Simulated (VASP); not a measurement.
A run of VASP 6.6.1 is set up as follows.

INCAR

```
ALGO     = Normal         # electronic algorithm
EDIFF    = 1E-8           # SCF threshold, eV
ENCUT    = 520            # plane-wave cutoff, eV
GGA      = PS             # functional
GGA_COMPAT= F            
ISIF     = 2              # what is computed and relaxed
ISMEAR   = -1             # smearing method
LASPH    = T              # aspherical terms in the spheres
LCHARG   = F              # write CHGCAR
LEFG     = T            
LREAL    = F              # projectors in reciprocal space
LWAVE    = F              # write WAVECAR
NBANDS   = 9              # bands
NELM     = 120            # most SCF steps
PREC     = Accurate       # precision mode
SIGMA    = 0.05           # smearing width, eV
```

File KPOINTS:

```
k-points
0
Gamma
  9 9 9
```

POSCAR

```
Mg
1.0
    0.0000000000      3.0606187252      3.0606187252
    3.0606187252      0.0000000000      3.0606187252
    3.0606187252      3.0606187252      0.0000000000
Mg
2
Direct
   -0.1250000000     -0.1250000000     -0.1250000000
    0.1250000000      0.1250000000      0.1250000000
```

Potentials or basis: VASP PAW PBE potentials, release 64 (Mg).

Launch:

```console
$ cat potpaw_PBE.64/Mg/POTCAR > POTCAR
$ mpirun -np 1 vasp_std > vasp.out
```

(1) What does it give for the pressure?

(2) Predict the band gap on the k mesh.

## Answers

(1) 6.6 GPa.

(2) zero (bands 2 and 3 overlap by 5.01 eV).

Caveat: the cell stands under pressure; the PAW data sets were made with another functional, which shifts forces and pressure a little.

The VASP run behind this (2 atoms in its input) needed 23 s (wall time) on one MPI rank of Intel Xeon (Emerald Rapids). The host was shared with other jobs.
